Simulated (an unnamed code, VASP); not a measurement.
# Sb in VASP and in the unnamed code

POSCAR

```
Sb
1.0
    0.0000000000      2.3712425216      2.3712425216
    2.3712425216      0.0000000000      2.3712425216
    2.3712425216      2.3712425216      0.0000000000
Sb
1
Direct
    0.0000000000      0.0000000000      0.0000000000
```

Contents of INCAR.step1:

```
PREC     = Accurate       # precision mode
ENCUT    = 500            # plane-wave cutoff, eV
EDIFF    = 1E-5           # SCF threshold, eV
ISMEAR   = -1             # smearing method
SIGMA    = 0.05           # smearing width, eV
LREAL    = False          # projectors in reciprocal space
LASPH    = True           # aspherical terms in the spheres
NELM     = 120            # most SCF steps
ALGO     = Normal         # electronic algorithm
LWAVE    = True           # write WAVECAR
LCHARG   = False          # write CHGCAR
GGA      = PE             # functional
NBANDS   = 14             # bands
GGA_COMPAT= False        
IBRION   = 2              # ionic algorithm
ISIF     = 3              # what is computed and relaxed
EDIFFG   = -0.005         # ionic threshold
NELMIN   = 4            
NSW      = 100            # ionic steps
```

INCAR.step2

```
PREC     = Accurate       # precision mode
ENCUT    = 500            # plane-wave cutoff, eV
EDIFF    = 1E-7           # SCF threshold, eV
ISMEAR   = -1             # smearing method
SIGMA    = 0.05           # smearing width, eV
LREAL    = False          # projectors in reciprocal space
LASPH    = True           # aspherical terms in the spheres
NELM     = 120            # most SCF steps
ALGO     = Normal         # electronic algorithm
ISIF     = 3              # what is computed and relaxed
LWAVE    = False          # write WAVECAR
LCHARG   = False          # write CHGCAR
GGA      = B3             # functional
LHFCALC  = True           # exact exchange
AEXX     = 0.2            # exact-exchange fraction
AGGAX    = 0.72         
AGGAC    = 0.81         
ALDAC    = 0.19         
PRECFOCK = Normal       
IBRION   = 2              # ionic algorithm
NSW      = 60             # ionic steps
EDIFFG   = -0.01          # ionic threshold
ISTART   = 1            
GGA_COMPAT= False        
NELMIN   = 4
```

The input KPOINTS:

```
Automatic mesh
0
Gamma
  5 5 5
```

input

```
crystal:
  lattice:
    - [0.0, 2.3712425216, 2.3712425216]
    - [2.3712425216, 0.0, 2.3712425216]
    - [2.3712425216, 2.3712425216, 0.0]
  atoms:
    - { symbol: Sb, position: [0.0, 0.0, 0.0] }
hamiltonian:
  xc: b3lyp
  pseudopotentials: { kind: paw }
kpoints:
  mp_grid: { grid: [5, 5, 5] }
scf:
  occupations: { method: fermi_dirac, width: 0.05 }
output:
  forces: true
  stress: true
  eigenvalues: true
relax:
  f_tol: 0.01
  max_steps: 40
  cell: { stress_tol: 0.05 }
```

Alike in both runs: task relaxation of cell and atoms; functional B3LYP; k mesh 5 × 5 × 5; occupations fermi-dirac, width 0.05 eV; no spin polarisation.

```csv
,VASP,unnamed code
version,VASP 6.6.1,unnamed code
potentials or method,"VASP PAW PBE potentials, release 64 (Sb_d_GW)",unnamed-code PAW
plane-wave cutoff (eV),500,420
valence electrons in the cell,15,15
```

The unnamed code gave:

| Quantity | Value |
| --- | --- |
| gap on the k mesh at the Fermi level, each at its own relaxed structure (eV) | none |
| relaxed volume (Å³/atom) | 28.82 |
| relaxed length of the cell vector where the two differ most in proportion (Å) | 3.442 |

**Question.** What did VASP give for the same quantities?

**Answer.** gap on the k mesh at the Fermi level, each at its own relaxed structure (eV): none; relaxed volume (Å³/atom): 28.81; relaxed length of the cell vector where the two differ most in proportion (Å): 3.441.

VASP's potentials were made for PBE, not for B3LYP. A gap of «none» marks a metal or a gap that the smearing closes.

The k mesh is coarse, so the values compare programs but aren't converged. Spin-orbit coupling is off throughout. Noted on the unnamed code's run: the plane-wave basis is chosen anew once the cell has moved, so the energies of steps on either side of that aren't comparable.

How long it took:

|  | VASP | unnamed code |
| --- | --- | --- |
| wall time | not given | 56 s |
| run on | 1 core | 2 threads |
| processor | Intel Xeon 6975P-C (Granite Rapids) | AMD EPYC 7R13 (Zen 3) |
| GPUs | none | 1 NVIDIA H100 GPU |
| launch command | `mpirun -np 1 vasp_std > vasp.out` | not recorded |

Each time is that of a single run on a host shared with other jobs, which can slow it. The unnamed code's time covers its whole relaxation, of 5 steps. The unnamed code was a development build. These times show the scale of the cost.
